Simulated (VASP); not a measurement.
# Sm3F2 (Pm-3m) in VASP: single point with PBE

Aim: the single point of Sm3F2 with PBE.

Program: VASP 6.6.1. These are calculated values, not measurements. Logs are shortened: lines on timing, memory, paths and dates and some standing lists are left out, and cuts for length are marked.

**1. The cell of the first run**

It takes space group Pm-3m (No. 221, cubic). Conventional cell: a = 4.922 Å, b = 4.922 Å, c = 4.922 Å, α = 90.00°, β = 90.00°, γ = 90.00°. Within 3.2 Å of Sm (site symmetry 4/mmm) lie 2 F at 2.46 Å. F (site symmetry m-3m) has 6 Sm at 2.46 Å within 3.2 Å. Within 4.6 Å of F (site symmetry m-3m) lie 12 Sm at 3.48 Å and 8 F at 4.26 Å.

The cell was generated, and may not be a known phase.

**2. Single point, PBE**

INCAR

```
PREC = Accurate
ENCUT = 800
EDIFF = 1E-6
ISMEAR = 0
SIGMA = 0.1
LREAL = F
LASPH = T
NELM = 300
ALGO = All
ISIF = 2
LWAVE = F
LCHARG = F
GGA = PE
NBANDS = 39
GGA_COMPAT = F
LMAXMIX = 6
ISEARCH = 1
KPAR = 4
```

KPOINTS

```
regular mesh
0
Gamma
  4 4 4
```

POSCAR

```
Sm3F2
1.0
    4.9220843952      0.0000000000      0.0000000000
    0.0000000000      4.9220843952      0.0000000000
    0.0000000000      0.0000000000      4.9220843952
Sm F
3 2
Direct
    0.0000000000      0.5000000000      0.5000000000
    0.5000000000      0.0000000000      0.5000000000
    0.5000000000      0.5000000000      0.0000000000
    0.5000000000      0.5000000000      0.5000000000
    0.0000000000      0.0000000000      0.0000000000
```

Potentials or basis: VASP PAW PBE potentials, release 64 (Sm, F).

Command:

```bash
$ cat potpaw_PBE.64/Sm/POTCAR potpaw_PBE.64/F/POTCAR > POTCAR
$ mpirun -np 4 vasp_std > vasp.out
```

OUTCAR:

```text
PREC = Accurate
   ENCUT = 800
   EDIFF = 1E-6
   ISMEAR = 0
   LREAL = F
   LASPH = T
   NELM = 300
   ISIF = 2
   GGA = PE

 ion  position               nearest neighbor table
   1  0.000  0.500  0.500-   4 2.46   4 2.46   2 3.48   3 3.48   2 3.48   2 3.48   3 3.48   3 3.48
                             3 3.48   2 3.48
   2  0.500  0.000  0.500-   4 2.46   4 2.46   1 3.48   3 3.48   1 3.48   3 3.48   3 3.48   3 3.48
                             1 3.48   1 3.48
   3  0.500  0.500  0.000-   4 2.46   4 2.46   1 3.48   1 3.48   2 3.48   2 3.48   2 3.48   2 3.48
                             1 3.48   1 3.48
   4  0.500  0.500  0.500-   1 2.46   2 2.46   3 2.46   3 2.46   2 2.46   1 2.46
   5  0.000  0.000  0.000-

  LATTYP: Found a simple cubic cell.
 ALAT       =     4.9220843952

  Lattice vectors:

 A1 = (   4.9220843952,   0.0000000000,   0.0000000000)
 A2 = (   0.0000000000,   4.9220843952,   0.0000000000)
 A3 = (   0.0000000000,   0.0000000000,   4.9220843952)

Analysis of symmetry for initial positions (statically):
=====================================================================
 Subroutine PRICEL returns:
 Original cell was already a primitive cell.

 Routine SETGRP: Setting up the symmetry group for a
 simple cubic supercell.

 Subroutine GETGRP returns: Found 48 space group operations
 (whereof 48 operations were pure point group operations)
 out of a pool of 48 trial point group operations.

The static configuration has the point symmetry O_h .

Analysis of symmetry for dynamics (positions and initial velocities):
=====================================================================
 Subroutine PRICEL returns:
 Original cell was already a primitive cell.

 Routine SETGRP: Setting up the symmetry group for a
 simple cubic supercell.

 Subroutine GETGRP returns: Found 48 space group operations
 (whereof 48 operations were pure point group operations)
 out of a pool of 48 trial point group operations.

The dynamic configuration has the point symmetry O_h .

 Subroutine INISYM returns: Found 48 space group operations
 (whereof 48 operations are pure point group operations),
 and found     1 'primitive' translations

----------------------------------------------------------------------------------------

                                     Primitive cell

  volume of cell :     119.2469

  direct lattice vectors                    reciprocal lattice vectors
     4.922084395  0.000000000  0.000000000     0.203165960  0.000000000  0.000000000
     0.000000000  4.922084395  0.000000000     0.000000000  0.203165960  0.000000000
     0.000000000  0.000000000  4.922084395     0.000000000  0.000000000  0.203165960

  length of vectors
     4.922084395  4.922084395  4.922084395     0.203165960  0.203165960  0.203165960

  position of ions in fractional coordinates (direct lattice)
     0.000000000  0.500000000  0.500000000
     0.500000000  0.000000000  0.500000000
     0.500000000  0.500000000  0.000000000
     0.500000000  0.500000000  0.500000000
     0.000000000  0.000000000  0.000000000

  ion indices of the primitive-cell ions
   primitive index   ion index
                 1           1
                 2           2
                 3           3
                 4           4
                 5           5

----------------------------------------------------------------------------------------

 KPOINTS: regular mesh

Automatic generation of k-mesh.
 Grid dimensions read from file:
 generate k-points for:    4    4    4

 Generating k-lattice:

  Cartesian coordinates                     Fractional coordinates (reciprocal lattice)
     0.050791490  0.000000000  0.000000000     0.250000000  0.000000000  0.000000000
     0.000000000  0.050791490  0.000000000     0.000000000  0.250000000  0.000000000
     0.000000000  0.000000000  0.050791490     0.000000000  0.000000000  0.250000000

  Length of vectors
     0.050791490  0.050791490  0.050791490

  Shift w.r.t. Gamma in fractional coordinates (k-lattice)
     0.000000000  0.000000000  0.000000000

 Subroutine IBZKPT returns following result:
 ===========================================

 Found     10 irreducible k-points:

 Following reciprocal coordinates:
            Coordinates               Weight
  0.000000  0.000000  0.000000      1.000000
  0.250000  0.000000  0.000000      6.000000
  0.500000  0.000000  0.000000      3.000000
  0.250000  0.250000  0.000000     12.000000
  0.500000  0.250000  0.000000     12.000000
  0.500000  0.500000  0.000000      3.000000
  0.250000  0.250000  0.250000      8.000000
  0.500000  0.250000  0.250000     12.000000
  0.500000  0.500000  0.250000      6.000000
  0.500000  0.500000  0.500000      1.000000
   k-points           NKPTS =     10   k-points in BZ     NKDIM =     10   number of bands    NBANDS=     39
   number of dos      NEDOS =    301   number of ions     NIONS =      5
   total plane-waves  NPLWV = 110592
   dimension x,y,z NGX =    48 NGY =   48 NGZ =   48
   dimension x,y,z NGXF=    96 NGYF=   96 NGZF=   96
   ions per type =               3   2
   NGX,Y,Z   is equivalent  to a cutoff of  16.21, 16.21, 16.21 a.u.
   NGXF,Y,Z  is equivalent  to a cutoff of  32.42, 32.42, 32.42 a.u.
 SYSTEM =  unknown system
   PREC   = accura    normal or accurate (medium, high low for compatibility)
   ISTART =      0    job   : 0-new  1-cont  2-samecut
   ICHARG =      2    charge: 1-file 2-atom 10-const
   ISPIN  =      1    spin polarized calculation?
   LNONCOLLINEAR =      F non collinear calculations
   LSORBIT =      F    spin-orbit coupling
   LASPH  =      T    aspherical Exc in radial PAW
   ENCUT  =  800.0 eV  58.80 Ry    7.67 a.u.  11.35 11.35 11.35*2*pi/ulx,y,z
   NELM   =    300;   NELMIN=  2; NELMDL= -5     # of ELM steps
   EDIFF  = 0.1E-05   stopping-criterion for ELM
   LREAL  =      F    real-space projection
[... 7 lines left out ...]
   TEBEG  =    0.0;   TEEND  =   0.0 temperature during run
   PSTRESS=    0.0 pullay stress
   NELECT =      62.0000    total number of electrons
   NUPDOWN=      -1.0000    fix difference up-down
   EMIN   =  10.00;   EMAX   =-10.00  energy-range for DOS
   EFERMI =   0.00;   METHOD = LEGACY
   ISMEAR =     0;   SIGMA  =   0.10  broadening in eV -4-tet -1-fermi 0-gaus
   EFERMI_NEDOS =   21; number of points for ismear=-14 and -15
   IALGO  =     58    algorithm
   IMIX   =      4    mixing-type and parameters
     AMIX     =   0.40;   BMIX     =  1.00
     AMIX_MAG =   1.60;   BMIX_MAG =  1.00
  volume/ion in A,a.u.               =      23.85       160.94
  Fermi-wavevector in a.u.,A,eV,Ry     =   1.316405  2.487646 23.577853  1.732923
  Thomas-Fermi vector in A             =   2.446520
   LORBIT       =      0    0 simple, 1 ext, 2 COOP (PROOUT), +10 PAW based schemes
   GGA     = PE    functional components
   LHFCALC =     F    Hartree Fock is set to
   AEXX    =    0.0000 exact exchange contribution
   IVDW    =     0    specifies the selected vdW correction
   LEPSILON=     F    determine dielectric tensor
   LRPA    =     F    only Hartree local field effects (RPA)
 non-spin polarized calculation
 Gauss-broadening in eV      SIGMA  =   0.10
  energy-cutoff  :      800.00
  volume of cell :      119.25
 maximum number of plane-waves:      6158
 NGX is ok and might be reduce to    48

 number of electron      61.9999999 magnetization

 Free energy of the ion-electron system (eV)
  ---------------------------------------------------
  ext. energy  EPLUGINS =         0.00000000
  ---------------------------------------------------
  free energy    TOTEN  =       -22.70270594 eV

  energy without entropy =      -22.22176317  energy(sigma->0) =      -22.46223455

 E-fermi :   3.3121     XC(G=0):  -9.8148

 val. band max:        3.3098237859   @ k =   0.2500   0.0000   0.0000
 cond. band min:       3.3132405576   @ k =   0.5000   0.0000   0.0000
 fundamental gap:      0.0034167717
 Fermi energy:         3.3121245084

 k-point     1 :       0.0000    0.0000    0.0000
  band No.  band energies     occupation
      1     -36.5617      2.00000
      2     -36.3643      2.00000
      3     -36.3643      2.00000
      4     -24.1249      2.00000
      5     -19.1658      2.00000
      6     -16.9398      2.00000
[... 31 lines left out ...]
     38       3.4918      0.01020
     39       3.4975      0.00808

 k-point     2 :       0.2500    0.0000    0.0000
  band No.  band energies     occupation
      1     -36.5363      2.00000
      2     -36.3880      2.00000
      3     -36.3641      2.00000
      4     -24.1878      2.00000
      5     -19.1695      2.00000
      6     -16.8710      2.00000
[... 31 lines left out ...]
     38       3.4641      0.02949
     39       3.4650      0.02854

 k-point     3 :       0.5000    0.0000    0.0000
  band No.  band energies     occupation
      1     -36.4966      2.00000
      2     -36.4260      2.00000
      3     -36.3638      2.00000
      4     -24.2485      2.00000
      5     -19.1730      2.00000
      6     -16.7848      2.00000
[... 31 lines left out ...]
     38       3.4290      0.09289
     39       3.4451      0.05650

 k-point     4 :       0.2500    0.2500    0.0000
  band No.  band energies     occupation
      1     -36.5134      2.00000
      2     -36.3950      2.00000
      3     -36.3776      2.00000
      4     -24.2512      2.00000
      5     -19.1713      2.00000
      6     -16.7971      2.00000
[... 31 lines left out ...]
     38       3.4704      0.02349
     39       3.4812      0.01558

 k-point     5 :       0.5000    0.2500    0.0000
  band No.  band energies     occupation
      1     -36.4760      2.00000
      2     -36.4257      2.00000
      3     -36.3820      2.00000
      4     -24.3125      2.00000
      5     -19.1731      2.00000
      6     -16.7006      2.00000
[... 31 lines left out ...]
     38       3.4875      0.01216
     39       3.4987      0.00790

 k-point     6 :       0.5000    0.5000    0.0000
  band No.  band energies     occupation
      1     -36.4304      2.00000
      2     -36.4254      2.00000
      3     -36.4254      2.00000
      4     -24.3744      2.00000
      5     -19.1732      2.00000
      6     -16.6104      2.00000
[... 31 lines left out ...]
     38       3.4624      0.03131
     39       3.5274      0.00212

 k-point     7 :       0.2500    0.2500    0.2500
  band No.  band energies     occupation
      1     -36.4940      2.00000
      2     -36.3947      2.00000
      3     -36.3947      2.00000
      4     -24.3151      2.00000
      5     -19.1710      2.00000
      6     -16.6977      2.00000
[... 31 lines left out ...]
     38       3.5026      0.00649
     39       3.5036      0.00624

 k-point     8 :       0.5000    0.2500    0.2500
  band No.  band energies     occupation
      1     -36.4609      2.00000
      2     -36.4254      2.00000
      3     -36.3944      2.00000
      4     -24.3770      2.00000
      5     -19.1708      2.00000
      6     -16.5969      2.00000
[... 31 lines left out ...]
     38       3.4786      0.01737
     39       3.5119      0.00432

 k-point     9 :       0.5000    0.5000    0.2500
  band No.  band energies     occupation
      1     -36.4275      2.00000
      2     -36.4250      2.00000
      3     -36.4250      2.00000
      4     -24.4395      2.00000
      5     -19.1684      2.00000
      6     -16.6175      2.00000
[... 31 lines left out ...]
     38       3.4904      0.01079
     39       3.5146      0.00388

 k-point    10 :       0.5000    0.5000    0.5000
  band No.  band energies     occupation
      1     -36.4247      2.00000
      2     -36.4247      2.00000
      3     -36.4247      2.00000
      4     -24.5025      2.00000
      5     -19.1637      2.00000
      6     -16.6246      2.00000
[... 31 lines left out ...]
     38       3.4327      0.08313
     39       3.4878      0.01202

------------------------ aborting loop because EDIFF is reached ----------------------------------------

  FORCE on cell =-STRESS in cart. coord.  units (eV):
  Direction    XX          YY          ZZ          XY          YZ          ZX
  --------------------------------------------------------------------------------------
  -------------------------------------------------------------------------------------
  Total       -2.7431190     -2.7431190     -2.7431190     -0.0000000      0.0000000     -0.0000000
  in kB      -36.8559890    -36.8559890    -36.8559890     -0.0000000      0.0000000     -0.0000000
  external PRESSURE =     -36.8559890 kB  Pullay stress =       0.0000000 kB

 VOLUME and BASIS-vectors are now :
 -----------------------------------------------------------------------------
  energy-cutoff  :      800.00
  volume of cell :      119.25
      direct lattice vectors                 reciprocal lattice vectors
     4.922084395  0.000000000  0.000000000     0.203165960  0.000000000  0.000000000
     0.000000000  4.922084395  0.000000000     0.000000000  0.203165960  0.000000000
     0.000000000  0.000000000  4.922084395     0.000000000  0.000000000  0.203165960

 POSITION                                       TOTAL-FORCE (eV/Angst)
 -----------------------------------------------------------------------------------
      0.00000      2.46104      2.46104         0.000000      0.000000      0.000000
      2.46104      0.00000      2.46104         0.000000      0.000000      0.000000
      2.46104      2.46104      0.00000         0.000000      0.000000      0.000000
      2.46104      2.46104      2.46104         0.000000      0.000000      0.000000
      0.00000      0.00000      0.00000         0.000000      0.000000      0.000000
 -----------------------------------------------------------------------------------
    total drift:                                0.000000     -0.000000     -0.000000

  FREE ENERGIE OF THE ION-ELECTRON SYSTEM (eV)
  ---------------------------------------------------
  free  energy   TOTEN  =       -22.7027059367 eV

  energy  without entropy=      -22.2217697139  energy(sigma->0) =      -22.46223783
```

Run time: 12 min. Hardware: 4 MPI ranks of AMD EPYC 7R43 (Zen 3), shared host; peak memory 0.41 GiB.

Results:

```
Free energy            : -22.7027 eV
Pressure               : -3.7 GPa
Band gap on the k mesh : zero (bands 31 and 32 overlap by 0.04 eV)
```

Caveat: the cell stands under tension; spin-orbit coupling is left out, which moves the levels of the heavy elements; the run has no spin polarisation; semilocal functionals describe open f shells poorly, which spoils levels, moments and volumes. Spin polarisation is off, so any magnetic state and its effect on volume and gap are missing.
